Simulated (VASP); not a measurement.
# CuAs (P6_3/mmc) in VASP: a series of runs

CuAs is run at these levels: LDA; tasks: single point, relaxation of cell and atoms.

Program: VASP 6.6.1. These are calculated values, not measurements. Logs are shortened: lines on timing, memory, paths and dates and some standing lists are left out, and cuts for length are marked.

## (1) The cell of the first run

It takes space group P6_3/mmc (No. 194, hexagonal). The conventional cell has a = 3.780 Å, b = 3.780 Å, c = 4.858 Å, α = 90.00°, β = 90.00°, γ = 120.00°. Cu (site symmetry -3m) has 2 Cu at 2.43 Å and 6 As at 2.50 Å within 3.2 Å. As (site symmetry -6m2) has 6 Cu at 2.50 Å and 6 As at 3.27 Å within 3.3 Å.

## (2) Single point, LDA

Contents of INCAR:

```
SYSTEM = CuAs
PREC = Accurate ; ENCUT = 520
EDIFF = 1E-7 ; ISMEAR = 0
SIGMA = 0.15 ; LREAL = .False.
LASPH = .True. ; NELM = 100
ALGO = Normal ; ISIF = 2
LWAVE = .False. ; LCHARG = .True.
LELF = .True. ; LVHAR = .True.
NBANDS = 24
```

Contents of KPOINTS:

```
regular mesh
0
Gamma
  15 15 10
  0 0 0
```

Contents of POSCAR:

```
CuAs
1.0
    3.7796846230      0.0000000000      0.0000000000
   -1.8898423115      3.2733029018      0.0000000000
    0.0000000000      0.0000000000      4.8580437534
Cu As
2 2
Direct
    0.0000000000      0.0000000000      0.5000000000
    0.0000000000      0.0000000000      0.0000000000
    0.6666666667      0.3333333333      0.7500000000
    0.3333333333      0.6666666667      0.2500000000
```

Potentials or basis: VASP PAW LDA potentials, release 64 (Cu, As).

On the command line:

```sh
$ cat potpaw_LDA.64/Cu/POTCAR potpaw_LDA.64/As/POTCAR > POTCAR
$ mpirun -np 1 vasp_std > vasp.out
```

OUTCAR:

```text
SYSTEM = CuAs
   PREC = Accurate
   ENCUT = 520
   EDIFF = 1E-7
   ISMEAR = 0
   LREAL = .False.
   LASPH = .True.
   NELM = 100
   ISIF = 2

 ion  position               nearest neighbor table
   1  0.000  0.000  0.500-   2 2.43   2 2.43   4 2.50   3 2.50   4 2.50   3 2.50   3 2.50   4 2.50

   2  0.000  0.000  0.000-   1 2.43   1 2.43   4 2.50   3 2.50   4 2.50   3 2.50   3 2.50   4 2.50

   3  0.667  0.333  0.750-   1 2.50   2 2.50   1 2.50   2 2.50   1 2.50   2 2.50
   4  0.333  0.667  0.250-   1 2.50   2 2.50   1 2.50   2 2.50   1 2.50   2 2.50

  LATTYP: Found a hexagonal cell.
 ALAT       =     3.7796846230
 C/A-ratio  =     1.2853039970

  Lattice vectors:

 A1 = (   3.7796846230,   0.0000000000,   0.0000000000)
 A2 = (  -1.8898423115,   3.2733029018,   0.0000000000)
 A3 = (   0.0000000000,   0.0000000000,   4.8580437534)

Analysis of symmetry for initial positions (statically):
=====================================================================
 Subroutine PRICEL returns:
 Original cell was already a primitive cell.

 Routine SETGRP: Setting up the symmetry group for a
 hexagonal supercell.

 Subroutine GETGRP returns: Found 24 space group operations
 (whereof 12 operations were pure point group operations)
 out of a pool of 24 trial point group operations.

The static configuration has the point symmetry D_3d.
 The point group associated with its full space group is D_6h.

Analysis of symmetry for dynamics (positions and initial velocities):
=====================================================================
 Subroutine PRICEL returns:
 Original cell was already a primitive cell.

 Routine SETGRP: Setting up the symmetry group for a
 hexagonal supercell.

 Subroutine GETGRP returns: Found 24 space group operations
 (whereof 12 operations were pure point group operations)
 out of a pool of 24 trial point group operations.

The dynamic configuration has the point symmetry D_3d.
 The point group associated with its full space group is D_6h.

 Subroutine INISYM returns: Found 24 space group operations
 (whereof 12 operations are pure point group operations),
 and found     1 'primitive' translations

----------------------------------------------------------------------------------------

                                     Primitive cell

  volume of cell :      60.1040

  direct lattice vectors                    reciprocal lattice vectors
     3.779684623  0.000000000  0.000000000     0.264572339  0.152750911  0.000000000
    -1.889842312  3.273302902  0.000000000     0.000000000  0.305501822  0.000000000
     0.000000000  0.000000000  4.858043753     0.000000000  0.000000000  0.205844173

  length of vectors
     3.779684623  3.779684623  4.858043753     0.305501822  0.305501822  0.205844173

  position of ions in fractional coordinates (direct lattice)
     0.000000000  0.000000000  0.500000000
     0.000000000  0.000000000  0.000000000
     0.666666667  0.333333333  0.750000000
     0.333333333  0.666666667  0.250000000

  ion indices of the primitive-cell ions
   primitive index   ion index
                 1           1
                 2           2
                 3           3
                 4           4

----------------------------------------------------------------------------------------

 KPOINTS: regular mesh

Automatic generation of k-mesh.
 Grid dimensions read from file:
 generate k-points for:   15   15   10

 Generating k-lattice:

  Cartesian coordinates                     Fractional coordinates (reciprocal lattice)
     0.017638156  0.010183394  0.000000000     0.066666667  0.000000000  0.000000000
     0.000000000  0.020366788  0.000000000     0.000000000  0.066666667  0.000000000
     0.000000000  0.000000000  0.020584417     0.000000000  0.000000000  0.100000000

  Length of vectors
     0.020366788  0.020366788  0.020584417

  Shift w.r.t. Gamma in fractional coordinates (k-lattice)
     0.000000000  0.000000000  0.000000000

 Subroutine IBZKPT returns following result:
 ===========================================

 Found    162 irreducible k-points:

 Following reciprocal coordinates:
            Coordinates               Weight
  0.000000  0.000000  0.000000      1.000000
  0.066667 -0.000000  0.000000      6.000000
  0.133333  0.000000  0.000000      6.000000
  0.200000 -0.000000  0.000000      6.000000
  0.266667  0.000000  0.000000      6.000000
  0.333333  0.000000  0.000000      6.000000
[... 16 lines left out ...]
  0.333333  0.200000  0.000000     12.000000
  0.400000  0.200000  0.000000      6.000000
 [... further k-points ...]
   k-points           NKPTS =    162   k-points in BZ     NKDIM =    162   number of bands    NBANDS=     24
   number of dos      NEDOS =    301   number of ions     NIONS =      4
   total plane-waves  NPLWV =  28224
   dimension x,y,z NGX =    28 NGY =   28 NGZ =   36
   dimension x,y,z NGXF=    56 NGYF=   56 NGZF=   72
   ions per type =               2   2
   NGX,Y,Z   is equivalent  to a cutoff of  12.32, 12.32, 12.32 a.u.
   NGXF,Y,Z  is equivalent  to a cutoff of  24.63, 24.63, 24.64 a.u.
 SYSTEM =  CuAs
   PREC   = accura    normal or accurate (medium, high low for compatibility)
   ISTART =      0    job   : 0-new  1-cont  2-samecut
   ICHARG =      2    charge: 1-file 2-atom 10-const
   ISPIN  =      1    spin polarized calculation?
   LNONCOLLINEAR =      F non collinear calculations
   LSORBIT =      F    spin-orbit coupling
   LASPH  =      T    aspherical Exc in radial PAW
   ENCUT  =  520.0 eV  38.22 Ry    6.18 a.u.   7.03  7.03  9.03*2*pi/ulx,y,z
   NELM   =    100;   NELMIN=  2; NELMDL= -5     # of ELM steps
   EDIFF  = 0.1E-06   stopping-criterion for ELM
   LREAL  =      F    real-space projection
   EDIFFG = 0.1E-05   stopping-criterion for IOM
   NSW    =      0    number of steps for IOM
   IBRION =     -1    ionic relax: 0-MD 1-quasi-New 2-CG
   NFREE  =      0    steps in history (QN), initial steepest desc. (CG)
   ISIF   =      2    stress and relaxation
   ISYM   =      2    0-nonsym 1-usesym 2-fastsym
   POTIM  = 0.5000    time-step for ionic-motion
   TEBEG  =    0.0;   TEEND  =   0.0 temperature during run
   PSTRESS=    0.0 pullay stress
   NELECT =      32.0000    total number of electrons
   NUPDOWN=      -1.0000    fix difference up-down
   EMIN   =  10.00;   EMAX   =-10.00  energy-range for DOS
   EFERMI =   0.00;   METHOD = LEGACY
   ISMEAR =     0;   SIGMA  =   0.15  broadening in eV -4-tet -1-fermi 0-gaus
   EFERMI_NEDOS =   21; number of points for ismear=-14 and -15
   IALGO  =     38    algorithm
   IMIX   =      4    mixing-type and parameters
     AMIX     =   0.40;   BMIX     =  1.00
     AMIX_MAG =   1.60;   BMIX_MAG =  1.00
  volume/ion in A,a.u.               =      15.03       101.40
  Fermi-wavevector in a.u.,A,eV,Ry     =   1.326856  2.507394 23.953691  1.760547
  Thomas-Fermi vector in A             =   2.456212
   LORBIT       =      0    0 simple, 1 ext, 2 COOP (PROOUT), +10 PAW based schemes
   GGA     = CA    functional components
   LHFCALC =     F    Hartree Fock is set to
   AEXX    =    0.0000 exact exchange contribution
   IVDW    =     0    specifies the selected vdW correction
   LEPSILON=     F    determine dielectric tensor
   LRPA    =     F    only Hartree local field effects (RPA)
 non-spin polarized calculation
 Gauss-broadening in eV      SIGMA  =   0.15
  energy-cutoff  :      520.00
  volume of cell :       60.10
 maximum number of plane-waves:      1637
   NGX = 15   NGY = 15   NGZ = 19

 number of electron      32.0000038 magnetization

 Free energy of the ion-electron system (eV)
  ---------------------------------------------------
  ext. energy  EPLUGINS =         0.00000000
  ---------------------------------------------------
  free energy    TOTEN  =       -20.11982351 eV

  energy without entropy =      -20.10198023  energy(sigma->0) =      -20.11090187

 E-fermi :   7.2447     XC(G=0): -11.7499

 val. band max:        7.2402062096   @ k =   0.1333   0.0000   0.4000
 cond. band min:       7.2568911504   @ k =   0.1333   0.1333   0.3000
 fundamental gap:      0.0166849408
 Fermi energy:         7.2446954664

 k-point     1 :       0.0000    0.0000    0.0000
  band No.  band energies     occupation
      1      -6.8593      2.00000
      2      -2.8327      2.00000
      3       0.6256      2.00000
      4       1.9558      2.00000
      5       1.9558      2.00000
      6       2.3075      2.00000
[... 16 lines left out ...]
     23      16.2406      0.00000
     24      16.2406      0.00000

 k-point     2 :       0.0667   -0.0000    0.0000
  band No.  band energies     occupation
      1      -6.8053      2.00000
      2      -2.8422      2.00000
      3       0.6861      2.00000
      4       1.9672      2.00000
      5       1.9847      2.00000
      6       2.2955      2.00000
[... 16 lines left out ...]
     23      15.5529      0.00000
     24      15.8150      0.00000

 k-point     3 :       0.1333    0.0000    0.0000
  band No.  band energies     occupation
      1      -6.6446      2.00000
      2      -2.8741      2.00000
      3       0.8658      2.00000
      4       1.9990      2.00000
      5       2.0644      2.00000
      6       2.2508      2.00000
[... 16 lines left out ...]
     23      14.5321      0.00000
     24      15.1084      0.00000

 k-point     4 :       0.2000   -0.0000    0.0000
  band No.  band energies     occupation
      1      -6.3817      2.00000
      2      -2.9388      2.00000
      3       1.1584      2.00000
      4       2.0380      2.00000
      5       2.0441      2.00000
      6       2.2514      2.00000
[... 16 lines left out ...]
     23      14.5007      0.00000
     24      14.7683      0.00000

 k-point     5 :       0.2667    0.0000    0.0000
  band No.  band energies     occupation
      1      -6.0254      2.00000
      2      -3.0545      2.00000
      3       1.5495      2.00000
      4       1.6387      2.00000
      5       2.0900      2.00000
      6       2.3870      2.00000
[... 451 lines left out ...]
 k-point    22 :       0.2667    0.2000    0.0000
  band No.  band energies     occupation
      1      -5.0659      2.00000
      2      -3.4127      2.00000
      3       0.6416      2.00000
      4       1.9413      2.00000
      5       1.9727      2.00000
      6       2.5203      2.00000
[... 16 lines left out ...]
     23      16.2632      0.00000
     24      17.4393      0.00000

 k-point    23 :       0.3333    0.2000    0.0000
  band No.  band energies     occupation
      1      -4.6274      2.00000
      2      -3.6638      2.00000
      3       0.2229      2.00000
      4       1.8852      2.00000
      5       1.9294      2.00000
      6       2.7731      2.00000
[... 16 lines left out ...]
     23      16.4985      0.00000
     24      17.7608      0.00000

 k-point    24 :       0.4000    0.2000    0.0000
  band No.  band energies     occupation
      1      -4.3602      2.00000
      2      -3.8600      2.00000
      3       0.0668      2.00000
      4       1.8706      2.00000
      5       1.9119      2.00000
      6       2.8143      2.00000
[... 16 lines left out ...]
     23      16.5682      0.00000
     24      17.1577      0.00000

 [... further k-points ...]
[... 5 lines left out ...]
  --------------------------------------------------------------------------------------
  -------------------------------------------------------------------------------------
  Total        0.2360781      0.2360781      0.1733548      0.0000000     -0.0000000      0.0000000
  in kB        6.2930772      6.2930772      4.6210773      0.0000000     -0.0000000      0.0000000
  external PRESSURE =       5.7357439 kB  Pullay stress =       0.0000000 kB

 VOLUME and BASIS-vectors are now :
 -----------------------------------------------------------------------------
  energy-cutoff  :      520.00
  volume of cell :       60.10
      direct lattice vectors                 reciprocal lattice vectors
     3.779684623  0.000000000  0.000000000     0.264572339  0.152750911  0.000000000
    -1.889842312  3.273302902  0.000000000     0.000000000  0.305501822  0.000000000
     0.000000000  0.000000000  4.858043753     0.000000000  0.000000000  0.205844173

 POSITION                                       TOTAL-FORCE (eV/Angst)
 -----------------------------------------------------------------------------------
      0.00000      0.00000      2.42902         0.000000      0.000000     -0.000000
      0.00000      0.00000      0.00000         0.000000      0.000000     -0.000000
      1.88984      1.09110      3.64353        -0.000000     -0.000000     -0.000000
     -0.00000      2.18220      1.21451         0.000000      0.000000      0.000000
 -----------------------------------------------------------------------------------
    total drift:                               -0.000000      0.000000      0.000000

  FREE ENERGIE OF THE ION-ELECTRON SYSTEM (eV)
  ---------------------------------------------------
  free  energy   TOTEN  =       -20.1198235117 eV

  energy  without entropy=      -20.1019802291  energy(sigma->0) =      -20.11090187
```

Run time: 1.9 min. Hardware: 1 thread of Intel Xeon 6975P-C (Granite Rapids), shared host; peak memory 0.31 GiB.

What came out:

* Free energy: -20.1198 eV
* Pressure: 0.6 GPa
* Band gap on the k mesh: zero (bands 16 and 17 overlap by 2.16 eV)

Stress tensor (GPa, compression positive):
```
0.63 0.00 0.00
0.00 0.63 0.00
0.00 0.00 0.46
```

## (3) Relaxation of cell and atoms, LDA

This run uses another cell than the first one, of 15.75 Å³/atom.

Contents of INCAR:

```
SYSTEM = CuAs
PREC = Accurate
ENCUT = 600
EDIFF = 1E-6
ISMEAR = 0
SIGMA = 0.1
LREAL = .False.
LASPH = .True.
NELM = 100
ALGO = Normal
ISIF = 3
LWAVE = .False.
LCHARG = .False.
GGA = CA
IBRION = 2
NSW = 100
EDIFFG = -0.005
```

Contents of KPOINTS:

```
regular mesh
0
Gamma
  12 12 8
  0 0 0
```

Contents of POSCAR:

```
CuAs
1.0
    3.8297077044      0.0000000000      0.0000000000
   -1.9148538522      3.3166241610      0.0000000000
    0.0000000000      0.0000000000      4.9600273100
Cu As
2 2
Direct
    0.0000000000      0.0000000000      0.5000000000
    0.0000000000      0.0000000000      0.0000000000
    0.6666666700      0.3333333300      0.7500000000
    0.3333333300      0.6666666700      0.2500000000
```

Potentials or basis: VASP PAW LDA potentials, release 64 (Cu, As).

On the command line:

```sh
$ cat potpaw_LDA.64/Cu/POTCAR potpaw_LDA.64/As/POTCAR > POTCAR
$ mpirun -np 1 vasp_std > vasp.out
```

Wall time 5.1 min (1 thread of Intel Xeon 6975P-C (Granite Rapids), shared host); peak memory 0.28 GiB.

It converged, with:

```yaml
Free_energy: -20.1135 eV
Relaxed_volume: 15.09 Å³/atom
Relaxed_cell: a = 3.785 Å, b = 3.785 Å, c = 4.865 Å, α = 90.00°, β = 90.00°, γ = 120.00°
Space_group_after_relaxing_to_0.1_Å: P6_3/mmc (No. 194)
Energy_gained_by_relaxing: 10.9 meV/atom
Ionic_steps: 9
Pressure_after_relaxing: 0.0 GPa
Band_gap_on_the_k_mesh: zero (bands 16 and 17 overlap by 2.07 eV)
```

The path:
| step | energy change (eV) | largest force (eV/Å) | pressure (GPa) | volume (Å³) |
| --- | --- | --- | --- | --- |
| 1 | 0.0000 | 0.0000 | -5.05 | 63.00 |
| 2 | -0.0215 | 0.0000 | 4.11 | 58.58 |
| 3 | -0.0432 | 0.0000 | 0.09 | 60.36 |
| 4 | -0.0432 | 0.0000 | -0.12 | 60.41 |
| 5 | -0.0434 | 0.0000 | -0.08 | 60.42 |
| 6 | -0.0435 | 0.0000 | -0.09 | 60.42 |
| 7 | -0.0435 | 0.0000 | -0.28 | 60.42 |
| 8 | -0.0434 | 0.0000 | 0.27 | 60.21 |
| 9 | -0.0436 | 0.0000 | 0.00 | 60.36 |

Final structure:
```yaml
crystal:
  lattice:
    - [3.78503, 0.00000, 0.00000]
    - [-1.89251, 3.27793, 0.00000]
    - [0.00000, 0.00000, 4.86481]
  atoms:
    - { symbol: Cu, position: [0.00000, 0.00000, 0.50000] }
    - { symbol: Cu, position: [0.00000, 0.00000, 0.00000] }
    - { symbol: As, position: [0.66667, 0.33333, 0.75000] }
    - { symbol: As, position: [0.33333, 0.66667, 0.25000] }
```

Levels at points of the mesh, in eV from the Fermi level:
```
           k point  band 12  band 13  band 14  band 15  band 16  band 17  band 18  band 19  band 20
(0.00, 0.00, 0.00)    -3.07    -1.66    -0.27    -0.27     1.26     1.26     2.56     2.79     3.73
(0.50, 0.00, 0.00)    -3.37    -3.18    -3.12    -3.08    -2.35     0.11     2.63     3.27     4.87
(0.00, 0.00, 0.50)    -3.77    -1.19    -1.19     0.95     0.95     0.95     0.95     4.55     4.55
(0.50, 0.00, 0.50)    -3.59    -3.42    -3.42    -0.76    -0.76     0.40     0.40     4.76     4.76
```

The gap in the log of VASP goes by the Fermi energy; the results here count the filled bands.